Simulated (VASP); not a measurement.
Here is a VASP 6.6.1 calculation.

Contents of INCAR:

```
SYSTEM = MgO
PREC = Accurate ; ENCUT = 840
EDIFF = 1E-7 ; ISMEAR = 0
SIGMA = 0.01 ; LREAL = .False.
LASPH = .True. ; NELM = 120
ALGO = Normal ; ISIF = 3
LWAVE = .False. ; LCHARG = .False.
IBRION = 2 ; NSW = 80
EDIFFG = -0.01 ; GGA_COMPAT = .False.
NELMIN = 4
```

Contents of KPOINTS:

```
Automatic mesh
0
Gamma
  6 6 4
  0 0 0
```

The input POSCAR:

```
MgO
1.0
    3.4863778600      0.0000000000      0.0000000000
   -1.7431889300      3.0192918000      0.0000000000
    0.0000000000      0.0000000000      4.1780412200
Mg O
2 2
Direct
    0.6666666667      0.3333333333      0.7500000000
    0.3333333333      0.6666666667      0.2500000000
    0.6666666667      0.3333333333      0.2500000000
    0.3333333333      0.6666666667      0.7500000000
```

Potentials or basis: VASP PAW LDA potentials, release 64 (Mg_sv, O).

The run is started by

```bash
$ cat potpaw_LDA.64/Mg_sv/POTCAR potpaw_LDA.64/O/POTCAR > POTCAR
$ mpirun -np 1 vasp_std > vasp.out
```

(1) Estimate the relaxed volume.

(2) Estimate the band gap on the k mesh.

Answers

(1) 10.72 Å³/atom.

(2) 3.47 eV.

The LDA cell relaxation behind this (4 atoms in its input) needed 31 s of wall time on one MPI rank of Intel Xeon 6975P-C (Granite Rapids). The host was shared, so the time is rough.
